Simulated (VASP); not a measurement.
Crystal: CdSiN2.

```xyz
4
Lattice="3.2420 0.0000 0.0000 -1.6210 2.8077 0.0000 0.0000 0.0000 5.6474" Properties=species:S:1:pos:R:3 pbc="T T T"
Cd    0.0000    1.8718    0.0247
Si    1.6210    0.9359    2.9526
N     0.0000    1.8718    2.3236
N     1.6210    0.9359    4.5820
```

This cell differs from its parent crystal: epitaxial xy strain +4.0%.

Base run:

* Program: VASP 6.6.1
* Functional: r2SCAN
* Potentials or basis: VASP PAW PBE potentials, release 64 (Cd, Si, N)
* Cutoff: 660 eV
* k mesh: 12 × 12 × 4
* Occupations: fermi-dirac, width 0.02 eV
* Spin: no spin polarisation

Its results: band gap on the k mesh zero (filled and empty bands touch); pressure -5.7 GPa; largest force 0.131 eV/Å.

Problem. The run is repeated on the same cell with these changes: functional from r2SCAN to PBE; cutoff from 660 eV to 600 eV. What comes out?

Solution. Band gap on the k mesh zero (filled and empty bands touch); pressure -1.5 GPa; largest force 0.365 eV/Å.

Caveats: semilocal functionals underestimate gaps, and a narrow one can read as zero; the stress differs along the axes, from -9 to 1 GPa (at least some runs); the PAW data sets were made with another functional, which shifts forces and pressure a little (at least some runs); the stress differs along the axes, from -5 to 6 GPa (at least some runs).

Wall times with 4 atoms in the input: PBE single point, 2.6 min; r2SCAN single point, 9.5 min. They ran on one MPI rank of Intel Xeon 8259CL. Launch command: `mpirun -np 1 vasp_std > vasp.out`. Each time covers all that its run computed. The hosts were shared with other jobs.
